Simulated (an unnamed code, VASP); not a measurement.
# Two plane-wave programs on HfO2

```
Hf O
1.0
     4.87634    0.00000    0.00000
     0.00000    4.87634    0.00000
     0.00000    0.00000    3.23863
Hf O
2 4
Direct
  0.00000 0.00000 0.00000
  0.50000 0.50000 0.50000
  0.19486 0.80514 0.50000
  0.30514 0.30514 0.00000
  0.69486 0.69486 0.00000
  0.80514 0.19486 0.50000
```

Alike in both runs: functional PBE; k mesh 4 × 4 × 6; occupations gaussian, width 0.1 eV; no spin polarisation.

The unnamed code relaxed the structure, and its values are those at the end. VASP's run is a single point on that final structure, the one shown.

```csv
,VASP,unnamed code
version,VASP 6.6.1,unnamed code
potentials or method,"VASP PAW PBE potentials, release 64 (Hf_pv, O)","scalar-relativistic, plane waves, PAW"
plane-wave cutoff (eV),520,420
valence electrons in the cell,44,76
```

|  | VASP | unnamed code | unnamed code less VASP |
| --- | --- | --- | --- |
| gap on the k mesh at the Fermi level (eV) | 3.85 | 3.90 | +0.059 |
| least direct gap on the mesh (eV) | 3.85 | 3.90 | +0.059 |
| pressure (GPa) | -2.5 | 0.3 | +2.76 |
| rms of the force components (eV/Å) | 0.028 | 0.004 | -0.0232 |

The functional is the same, so the differences come from potentials, cutoffs and numerics. VASP's potentials hold 44 valence electrons a cell and the unnamed code's 76, so a difference there can come from the potentials and not from the codes.

Neither program's run includes spin-orbit coupling.

Time and hardware:

|  | unnamed code | VASP |
| --- | --- | --- |
| wall time | 25 s | not given |
| run on | 1 thread | 1 core |
| processor | Arm Neoverse V1 | AMD EPYC 9R45 (Zen 5) |
| launch command | `dft run input.yaml --threads 1 --pin off --max-ram 2560MiB --backend cpu --events-out ev --progress --plain --runs-dir out` | `mpirun -np 1 vasp_std > vasp.out` |

Each run was timed once on a host shared with other jobs, which can slow it. The unnamed code's time covers its whole relaxation, of 4 steps. The unnamed code was a development build. These times show the scale of the cost.
